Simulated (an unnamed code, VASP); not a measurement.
**AlP: VASP beside the unnamed code**

```
CELL_PARAMETERS angstrom
0.00000 2.79613 2.79613
2.79613 0.00000 2.79613
2.79613 2.79613 0.00000
ATOMIC_POSITIONS crystal
Al 0.00000 0.00000 0.00000
P 0.75000 0.75000 0.75000
```

Alike in both runs: task single point; functional LDA; k mesh 10 × 10 × 10; occupations gaussian, width 0.05 eV; no spin polarisation.

|  | VASP | unnamed code |
| --- | --- | --- |
| version | VASP 6.6.1 | unnamed code |
| potentials or method | VASP PAW LDA potentials, release 64 (Al, P), cutoff 500 eV | scalar-relativistic, plane waves, PAW |
| valence electrons in the cell | 8 | 8 |

|  | VASP | unnamed code | unnamed code less VASP |
| --- | --- | --- | --- |
| gap on the k mesh at the Fermi level (eV) | 1.57 | 1.57 | +0.003 |
| least direct gap on the mesh (eV) | 2.52 | 2.50 | -0.015 |
| pressure (GPa) | -6.5 | -6.5 | -0.02 |

LDA's correlation is that of Perdew and Zunger in VASP and of Perdew and Wang (1992) in the unnamed code.

How long it took:

|  | VASP | unnamed code |
| --- | --- | --- |
| wall time | not given | 1.6 s |
| run on | 1 core | 1 thread |
| processor | Intel Xeon 6975P-C (Granite Rapids) | Arm Neoverse V2 |
| launch command | `mpirun -np 1 vasp_std > vasp.out` | `dft run input.yaml --threads 1 --pin off --max-ram 2048MiB --backend cpu --events-out ev --progress --plain --runs-dir out` |

Each run was timed once on a host shared with other jobs, which can slow it. A run may also have computed things that aren't shown. The unnamed code was a development build.
